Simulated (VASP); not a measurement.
InSb3: single point with PBE+D3(BJ)

Crystal: InSb3.

```
In Sb
1.0
     0.00000    3.84826    3.84826
     3.84826    0.00000    3.84826
     3.84826    3.84826    0.00000
In Sb
1 3
Direct
  0.00000 0.00000 0.00000
  0.25000 0.25000 0.25000
  0.75000 0.75000 0.75000
  0.50000 0.50000 0.50000
```

```json
{
 "Program": "VASP 6.6.1",
 "Task": "single point",
 "Functional": "PBE",
 "Dispersion": "D3(BJ)",
 "Potentials or basis": "VASP PAW PBE potentials, release 64 (In_d, Sb)",
 "Cutoff": "520 eV",
 "k mesh": "10 × 10 × 10",
 "Occupations": "gaussian, width 0.1 eV",
 "Spin": "no spin polarisation"
}
```

```
Pressure                   : -4.6 GPa
Band gap on the k mesh     : zero (bands 14 and 15 overlap by 3.29 eV)
Dispersion energy per atom : -0.445 eV
```

Levels at points of the mesh, in eV from the Fermi level:
```csv
k point,band 12,band 13,band 14,band 15,band 16,band 17
"(0.00, 0.00, 0.00)",-2.35,-2.24,-2.24,-2.24,-0.60,-0.60
"(0.50, 0.00, 0.00)",-2.45,-2.45,-0.31,-0.16,1.87,1.87
"(0.50, 0.50, 0.00)",0.24,0.85,0.85,1.08,1.61,1.76
```

Run time: 77 s on 1 thread of Intel Xeon 8481C, on a shared host, peak memory 0.31 GiB.

Caveat: the cell stands under tension; spin-orbit coupling is left out, which moves the levels of the heavy elements.
